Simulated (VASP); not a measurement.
Wanted: the native input for a VASP 6.6.1 run.

```yaml
Task: single point
Functional: PBE
Dispersion: D3(BJ)
Potentials_or_basis: VASP PAW PBE potentials, release 64 (B, Cl)
Cutoff: 520 eV
k_mesh: 4 × 4 × 1
Occupations: gaussian, width 0.1 eV
Spin: no spin polarisation
Dipole_correction: yes
Further_INCAR_settings: ALGO = Normal; EDIFF = 1e-06; NBANDS = 20
```

The structure of BCl3 lies in POSCAR:

```
BCl3
1.0
    5.7729299510      0.0000000000      0.0000000000
   -2.8864649755      4.9995039918      0.0000000000
    0.0000000000      0.0000000000     27.4861234730
B Cl
1 3
Direct
    0.1661320301     -0.1661454431      0.5958747656
    0.4994235811      0.5005818523      0.6146763486
   -0.1672404435      0.1672587783      0.6162918088
    0.1660325403     -0.1658666822      0.6591295260
```

One way to write it, as run:

INCAR

```
SYSTEM = BCl3
PREC = Accurate
ENCUT = 520
EDIFF = 1E-6
ISMEAR = 0
SIGMA = 0.1
LREAL = .FALSE.
LASPH = .TRUE.
NELM = 100
ALGO = Normal
ISIF = 2
LWAVE = .FALSE.
LCHARG = .TRUE.
LDIPOL = .TRUE.
IDIPOL = 3
DIPOL = 0.5 0.5 0.621
GGA = PE
IVDW = 12
LELF = .TRUE.
LVHAR = .TRUE.
LVACPOTAV = .TRUE.
NBANDS = 20
```

KPOINTS

```
regular mesh
0
G
  4 4 1
  0 0 0
```

Potentials or basis: VASP PAW PBE potentials, release 64 (B, Cl).

Run with:

```console
$ cat potpaw_PBE.64/B/POTCAR potpaw_PBE.64/Cl/POTCAR > POTCAR
$ mpirun -np 1 vasp_std > vasp.out
```

It gave:

* Largest force: 2.012 eV/Å
* Gap between the frontier levels: zero (bands 12 and 13 overlap by 0.02 eV)
* Dispersion energy per atom: -0.087 eV

It took 13 min on 1 thread of AMD EPYC 7R43 64-Core Processor (Zen 3), with other jobs on the host, peak memory 0.88 GiB.
